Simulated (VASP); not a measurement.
# MoS2 (P1) in VASP: single point with PBEsol

Aim: the single point of MoS2 with PBEsol.

All numbers are computed with VASP 6.6.1; they aren't measurements. Logs are shortened: lines on timing, memory, paths and dates and some standing lists are left out, and cuts for length are marked.

**1. The cell of the first run**

The typed cell holds 9 atoms: a = 3.143 Å, b = 3.143 Å, c = 18.856 Å, α = 90.29°, β = 89.43°, γ = 120.00°.

**2. Single point, PBEsol (shear of c along a, cell held: +1.0 %, then relaxed in part)**

File INCAR:

```
SYSTEM = MoS2
PREC     = Accurate       ! precision mode
ENCUT    = 520            ! plane-wave cutoff, eV
EDIFF    = 1E-6           ! SCF threshold, eV
ISMEAR   = 0              ! smearing method
SIGMA    = 0.02           ! smearing width, eV
LREAL    = .False.        ! projectors in reciprocal space
LASPH    = .True.         ! aspherical terms in the spheres
NELM     = 80             ! most SCF steps
ALGO     = Normal         ! electronic algorithm
ISIF     = 2              ! what is computed and relaxed
LWAVE    = .False.        ! write WAVECAR
LCHARG   = .False.        ! write CHGCAR
GGA      = PS             ! functional
NBANDS   = 49             ! bands
KPAR     = 4
```

File KPOINTS:

```
regular mesh
0
Gamma
  12 12 2
  0 0 0
```

File POSCAR:

```
MoS2
1.0
    3.1430697402      0.0000000000      0.0000000000
   -1.5715348701      2.7219782409      0.0000000000
    0.1885517846      0.0000000000     18.8551784641
Mo S
3 6
Direct
    0.0000101239      0.0000290479      0.0002318060
    0.6666767905      0.3333623813      0.3335651393
    0.3333434572      0.6666957146      0.6668984726
    0.3379344822      0.6666560728      0.2509161051
    0.6620553939      0.3333148793      0.0828510889
    0.0046011489     -0.0000105939      0.5842494384
    0.3287220606      0.6666482126      0.4161844222
    0.6712678156      0.3333227394      0.9175827718
   -0.0046112728     -0.0000184540      0.7495177556
```

Potentials or basis: VASP PAW PBE potentials, release 64 (Mo_sv, S).

Run with:

```console
$ cat potpaw_PBE.64/Mo_sv/POTCAR potpaw_PBE.64/S/POTCAR > POTCAR
$ mpirun -np 4 vasp_std > vasp.out
```

OUTCAR:

```text
SYSTEM = MoS2
   PREC = Accurate
   ENCUT = 520
   EDIFF = 1E-6
   ISMEAR = 0
   LREAL = .False.
   LASPH = .True.
   NELM = 80
   ISIF = 2
   GGA = PS

 ion  position               nearest neighbor table
   1  0.000  0.000  0.000-   5 2.39   8 2.39   5 2.39   8 2.39   5 2.39   8 2.39
   2  0.667  0.333  0.334-   7 2.39   4 2.39   7 2.39   4 2.39   7 2.39   4 2.39
   3  0.333  0.667  0.667-   9 2.39   6 2.39   9 2.39   6 2.39   9 2.39   6 2.39
   4  0.338  0.667  0.251-   2 2.39   2 2.39   2 2.39
   5  0.662  0.333  0.083-   1 2.39   1 2.39   1 2.39
   6  0.005  1.000  0.584-   3 2.39   3 2.39   3 2.39
   7  0.329  0.667  0.416-   2 2.39   2 2.39   2 2.39
   8  0.671  0.333  0.918-   1 2.39   1 2.39   1 2.39
   9  0.995  1.000  0.750-   3 2.39   3 2.39   3 2.39

  LATTYP: Found a base centered monoclinic cell.
 ALAT       =     3.1430697402
 B/A-ratio  =     1.7320508076
 C/A-ratio  =     5.9992691089
 COS(beta)  =    -0.0099995000

  Lattice vectors:

 A1 = (  -1.5715348701,   2.7219782409,   0.0000000000)
 A2 = (  -1.5715348701,  -2.7219782409,   0.0000000000)
 A3 = (   0.1885517846,   0.0000000000,  18.8551784641)

Analysis of symmetry for initial positions (statically):
=====================================================================
 Subroutine PRICEL returns following result:

  LATTYP: Found a triclinic cell.
 ALAT       =     5.4439564812
 B/A-ratio  =     0.5773502693
 C/A-ratio  =     1.2044854272
 COS(alpha) =     0.0047925119
 COS(beta)  =     0.1466725489
 COS(gamma) =     0.8660254038

  Lattice vectors:

 A1 = (  -4.7146046098,   2.7219782406,   0.0000000038)
 A2 = (  -1.5715348701,   2.7219782409,   0.0000000000)
 A3 = (  -1.6343854646,  -0.9073260805,  -6.2850594855)

   3 primitive cells build up your supercell.

 Routine SETGRP: Setting up the symmetry group for a
 base centered monoclinic supercell.

 Subroutine GETGRP returns: Found  1 space group operations
 (whereof  1 operations were pure point group operations)
 out of a pool of  4 trial point group operations.

The static configuration has the point symmetry C_1 .

Analysis of symmetry for dynamics (positions and initial velocities):
=====================================================================
 Subroutine PRICEL returns following result:

  LATTYP: Found a triclinic cell.
 ALAT       =     5.4439564812
 B/A-ratio  =     0.5773502693
 C/A-ratio  =     1.2044854272
 COS(alpha) =     0.0047925119
 COS(beta)  =     0.1466725489
 COS(gamma) =     0.8660254038

  Lattice vectors:

 A1 = (  -4.7146046098,   2.7219782406,   0.0000000038)
 A2 = (  -1.5715348701,   2.7219782409,   0.0000000000)
 A3 = (  -1.6343854646,  -0.9073260805,  -6.2850594855)

   3 primitive cells build up your supercell.

 Routine SETGRP: Setting up the symmetry group for a
 base centered monoclinic supercell.

 Subroutine GETGRP returns: Found  1 space group operations
 (whereof  1 operations were pure point group operations)
 out of a pool of  4 trial point group operations.

The dynamic configuration has the point symmetry C_1 .

 Subroutine INISYM returns: Found  1 space group operations
 (whereof  1 operations are pure point group operations),
 and found     3 'primitive' translations

----------------------------------------------------------------------------------------

                                     Primitive cell

  volume of cell :      53.7710

  direct lattice vectors                    reciprocal lattice vectors
    -4.714604610  2.721978241  0.000000004    -0.318160296 -0.183689933  0.109253259
    -1.571534870  2.721978241  0.000000000     0.318160296  0.551069798 -0.162289087
    -1.634385465 -0.907326080 -6.285059486    -0.000000000 -0.000000000 -0.159107484

  length of vectors
     5.443956481  3.143069740  6.557166248     0.383280889  0.656689915  0.159107484

  position of ions in fractional coordinates (direct lattice)
     0.000453488  0.999343754  0.999304582
     0.163897728  0.251842240  0.247251685
     0.503646784  0.746817006  0.751446733

  ion indices of the primitive-cell ions
   primitive index   ion index
                 1           1
                 2           6
                 3           9

----------------------------------------------------------------------------------------

 KPOINTS: regular mesh

Automatic generation of k-mesh.
 Grid dimensions read from file:
 generate k-points for:   12   12    2

 Generating k-lattice:

  Cartesian coordinates                     Fractional coordinates (reciprocal lattice)
     0.026513358  0.015307494 -0.000265134     0.083333333  0.000000000 -0.000000000
     0.000000000  0.030614989  0.000000000     0.000000000  0.083333333  0.000000000
     0.000000000  0.000000000  0.026517914     0.000000000  0.000000000  0.500000000

  Length of vectors
     0.030616137  0.030614989  0.026517914

  Shift w.r.t. Gamma in fractional coordinates (k-lattice)
     0.000000000  0.000000000  0.000000000

 Subroutine IBZKPT returns following result:
 ===========================================

 Found    148 irreducible k-points:

 Following reciprocal coordinates:
            Coordinates               Weight
  0.000000  0.000000  0.000000      1.000000
  0.083333 -0.000000  0.000000      2.000000
 -0.083333  0.083333  0.000000      2.000000
  0.166667 -0.000000 -0.000000      2.000000
 -0.166667  0.166667  0.000000      2.000000
  0.250000 -0.000000  0.000000      2.000000
[... 16 lines left out ...]
  0.416667  0.083333 -0.000000      2.000000
 -0.416667  0.500000  0.000000      2.000000
 [... further k-points ...]
   k-points           NKPTS =    148   k-points in BZ     NKDIM =    148   number of bands    NBANDS=     49
   number of dos      NEDOS =    301   number of ions     NIONS =      9
   total plane-waves  NPLWV =  80640
   dimension x,y,z NGX =    24 NGY =   24 NGZ =  140
   dimension x,y,z NGXF=    48 NGYF=   48 NGZF=  280
   ions per type =               3   6
   NGX,Y,Z   is equivalent  to a cutoff of  12.69, 12.69, 12.34 a.u.
   NGXF,Y,Z  is equivalent  to a cutoff of  25.39, 25.39, 24.69 a.u.
 SYSTEM =  MoS2
   PREC   = accura    normal or accurate (medium, high low for compatibility)
   ISTART =      0    job   : 0-new  1-cont  2-samecut
   ICHARG =      2    charge: 1-file 2-atom 10-const
   ISPIN  =      1    spin polarized calculation?
   LNONCOLLINEAR =      F non collinear calculations
   LSORBIT =      F    spin-orbit coupling
   LASPH  =      T    aspherical Exc in radial PAW
   ENCUT  =  520.0 eV  38.22 Ry    6.18 a.u.   5.84  5.84 35.06*2*pi/ulx,y,z
   NELM   =     80;   NELMIN=  2; NELMDL= -5     # of ELM steps
   EDIFF  = 0.1E-05   stopping-criterion for ELM
   LREAL  =      F    real-space projection
   EDIFFG = 0.1E-04   stopping-criterion for IOM
   NSW    =      0    number of steps for IOM
   IBRION =     -1    ionic relax: 0-MD 1-quasi-New 2-CG
   NFREE  =      0    steps in history (QN), initial steepest desc. (CG)
   ISIF   =      2    stress and relaxation
   ISYM   =      2    0-nonsym 1-usesym 2-fastsym
   POTIM  = 0.5000    time-step for ionic-motion
   TEBEG  =    0.0;   TEEND  =   0.0 temperature during run
   PSTRESS=    0.0 pullay stress
   NELECT =      78.0000    total number of electrons
   NUPDOWN=      -1.0000    fix difference up-down
   EMIN   =  10.00;   EMAX   =-10.00  energy-range for DOS
   EFERMI =   0.00;   METHOD = LEGACY
   ISMEAR =     0;   SIGMA  =   0.02  broadening in eV -4-tet -1-fermi 0-gaus
   EFERMI_NEDOS =   21; number of points for ismear=-14 and -15
   IALGO  =     38    algorithm
   IMIX   =      4    mixing-type and parameters
     AMIX     =   0.40;   BMIX     =  1.00
     AMIX_MAG =   1.60;   BMIX_MAG =  1.00
  volume/ion in A,a.u.               =      17.92       120.95
  Fermi-wavevector in a.u.,A,eV,Ry     =   1.284941  2.428187 22.464225  1.651074
  Thomas-Fermi vector in A             =   2.417105
   LORBIT       =      0    0 simple, 1 ext, 2 COOP (PROOUT), +10 PAW based schemes
   GGA     = PS    functional components
   LHFCALC =     F    Hartree Fock is set to
   AEXX    =    0.0000 exact exchange contribution
   IVDW    =     0    specifies the selected vdW correction
   LEPSILON=     F    determine dielectric tensor
   LRPA    =     F    only Hartree local field effects (RPA)
 non-spin polarized calculation
 Gauss-broadening in eV      SIGMA  =   0.02
  energy-cutoff  :      520.00
  volume of cell :      161.31
 maximum number of plane-waves:      4372
   NGX = 11   NGY = 11   NGZ = 71

 number of electron      78.0000002 magnetization

 Free energy of the ion-electron system (eV)
  ---------------------------------------------------
  ext. energy  EPLUGINS =         0.00000000
  ---------------------------------------------------
  free energy    TOTEN  =       -70.35087199 eV

  energy without entropy =      -70.35087199  energy(sigma->0) =      -70.35087199

 E-fermi :   7.3936     XC(G=0): -10.9218

 val. band max:        7.2760374158   @ k =   0.0000   0.0000   0.5000
 cond. band min:       8.2974252842   @ k =   0.1667   0.1667  -0.0000
 fundamental gap:      1.0213878684
 Fermi energy:         7.3936499757

 k-point     1 :       0.0000    0.0000    0.0000
  band No.  band energies     occupation
      1     -54.0264      2.00000
      2     -54.0264      2.00000
      3     -54.0264      2.00000
      4     -28.2383      2.00000
      5     -28.2383      2.00000
      6     -28.2382      2.00000
[... 41 lines left out ...]
     48       9.8239      0.00000
     49       9.8837      0.00000

 k-point     2 :       0.0833   -0.0000    0.0000
  band No.  band energies     occupation
      1     -54.0234      2.00000
      2     -54.0234      2.00000
      3     -54.0234      2.00000
      4     -28.2324      2.00000
      5     -28.2324      2.00000
      6     -28.2324      2.00000
[... 1136 lines left out ...]
 k-point    24 :      -0.4167    0.5000    0.0000
  band No.  band energies     occupation
      1     -53.9814      2.00000
      2     -53.9814      2.00000
      3     -53.9813      2.00000
      4     -28.3896      2.00000
      5     -28.3896      2.00000
      6     -28.3895      2.00000
[... 41 lines left out ...]
     48      10.6787      0.00000
     49      10.9436      0.00000

 [... further k-points ...]

------------------------ aborting loop because EDIFF is reached ----------------------------------------

  FORCE on cell =-STRESS in cart. coord.  units (eV):
  Direction    XX          YY          ZZ          XY          YZ          ZX
  --------------------------------------------------------------------------------------
  -------------------------------------------------------------------------------------
  Total        0.0006627     -0.0034061     -0.0266989     -0.0231325      0.0046081     -0.1580299
  in kB        0.0065816     -0.0338296     -0.2651765     -0.2297542      0.0457683     -1.5695695
  external PRESSURE =      -0.0974748 kB  Pullay stress =       0.0000000 kB

 VOLUME and BASIS-vectors are now :
 -----------------------------------------------------------------------------
  energy-cutoff  :      520.00
  volume of cell :      161.31
      direct lattice vectors                 reciprocal lattice vectors
     3.143069740  0.000000000  0.000000000     0.318160296  0.183689933 -0.003181603
    -1.571534870  2.721978241  0.000000000     0.000000000  0.367379865  0.000000000
     0.188551785  0.000000000 18.855178464     0.000000000  0.000000000  0.053035828

 POSITION                                       TOTAL-FORCE (eV/Angst)
 -----------------------------------------------------------------------------------
      0.00003      0.00008      0.00437         0.000271     -0.002502     -0.000412
      1.63442      0.90741      6.28943         0.000271     -0.002502     -0.000412
      0.12573      1.81473     12.57449         0.000271     -0.002502     -0.000412
      0.06179      1.81462      4.73107         0.006122      0.001425     -0.001165
      1.57269      0.90728      1.56217        -0.006394      0.001077      0.001578
     -1.44690      2.72195     11.01613         0.006122      0.001425     -0.001165
      0.06401      1.81460      7.84723        -0.006394      0.001077      0.001578
      1.75903      0.90730     17.30119         0.006122      0.001425     -0.001165
      1.69839      2.72193     14.13229        -0.006394      0.001077      0.001578
 -----------------------------------------------------------------------------------
    total drift:                                0.000112      0.000075      0.000163

  FREE ENERGIE OF THE ION-ELECTRON SYSTEM (eV)
  ---------------------------------------------------
  free  energy   TOTEN  =       -70.3508719886 eV

  energy  without entropy=      -70.3508719886  energy(sigma->0) =      -70.35087199
```

Wall time 4.8 min (4 MPI ranks of Intel Xeon Platinum 8259CL at 2.50GHz (Skylake/Cascade Lake), shared host); peak memory 0.87 GiB.

What came out:

```yaml
Free_energy: -70.3509 eV
Pressure: 0.0 GPa
Largest_force: 0.007 eV/Å
Band_gap_on_the_k_mesh: 1.02 eV
```

Forces on the atoms (eV/Å):
```
Mo   0.000 -0.003  0.000
Mo   0.000 -0.003  0.000
Mo   0.000 -0.003  0.000
S    0.006  0.001 -0.001
S   -0.006  0.001  0.002
S    0.006  0.001 -0.001
S   -0.006  0.001  0.002
S    0.006  0.001 -0.001
S   -0.006  0.001  0.002
```

Levels at points of the mesh, in eV from the valence-band top:
| k point | band 36 | band 37 | band 38 | band 39 | band 40 | band 41 | band 42 | band 43 |
| --- | --- | --- | --- | --- | --- | --- | --- | --- |
| (0.00, 0.00, 0.00) | -1.32 | -1.15 | -0.13 | -0.13 | 2.23 | 2.24 | 2.29 | 2.29 |
| (0.50, 0.00, 0.00) | -1.47 | -1.31 | -1.31 | -1.18 | 1.78 | 1.80 | 1.80 | 2.25 |
| (0.50, 0.50, 0.00) | -1.47 | -1.31 | -1.31 | -1.21 | 1.78 | 1.80 | 1.80 | 2.26 |
| (0.00, 0.50, 0.00) | -1.47 | -1.31 | -1.31 | -1.20 | 1.78 | 1.80 | 1.80 | 2.26 |
| (0.00, 0.00, 0.50) | -2.06 | -0.54 | -0.54 | 0.00 | 2.25 | 2.25 | 2.26 | 2.26 |
| (0.50, 0.00, 0.50) | -1.43 | -1.38 | -1.22 | -1.22 | 1.79 | 1.79 | 1.81 | 2.20 |
| (0.50, 0.50, 0.50) | -1.43 | -1.35 | -1.24 | -1.24 | 1.79 | 1.79 | 1.81 | 2.22 |
| (0.00, 0.50, 0.50) | -1.43 | -1.37 | -1.23 | -1.23 | 1.79 | 1.79 | 1.81 | 2.21 |

Caveat: the cell differs from its parent crystal (shear of c along a, cell held: +1.0 %, then relaxed in part); the PAW data sets were made with another functional, which shifts forces and pressure a little.
